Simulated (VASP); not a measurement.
Runs of VASP 6.6.1 on BN. The structure is that of space group P6_3/mmc (No. 194), or close to it. The cells are those of the table. 

```tsv
cell	gap on the mesh (eV)	pressure (GPa)
a = 2.472, b = 2.472, c = 8.620 Å, angles 90.0, 90.0, 120.0°, 4 atoms	4.29	(b)
a = 2.706, b = 2.706, c = 7.190 Å, angles 90.0, 90.0, 120.0°, 4 atoms	3.95	-34.9
a = 2.434, b = 2.434, c = 8.891 Å, angles 90.0, 90.0, 120.0°, 4 atoms	4.18	19.3
a = 2.652, b = 2.652, c = 7.487 Å, angles 90.0, 90.0, 120.0°, 4 atoms	(c)	(a)
```

Alike in all rows: task single point; level PBE; potentials or basis VASP PAW PBE potentials, release 64 (B, N); no spin polarisation; k mesh 12 × 12 × 4; cutoff (eV) 600; smearing gaussian 0.05 eV.

Fill in the values left out.

(a) -26.8; (b) 9.5; (c) 4.12.

Caveats: this functional lacks dispersion, which binds layers or chains, so the pressure and a relaxed spacing across them are unreliable; the stress differs along the axes, from -0 to 14 GPa (at least some runs); the stress differs along the axes, from -53 to 1 GPa (at least some runs); the stress differs along the axes, from -0 to 29 GPa (at least some runs); the stress differs along the axes, from -40 to 0 GPa (at least some runs).

A k mesh can miss the band edges.

Cost: 4 timed runs behind this (PBE single point; inputs of 4 atoms) took 19 to 50 s of wall time each, on one MPI rank of Intel Xeon 8481C. Launch command: `mpirun -np 1 vasp_std > vasp.out`. The hosts were shared with other jobs, which can slow a run.
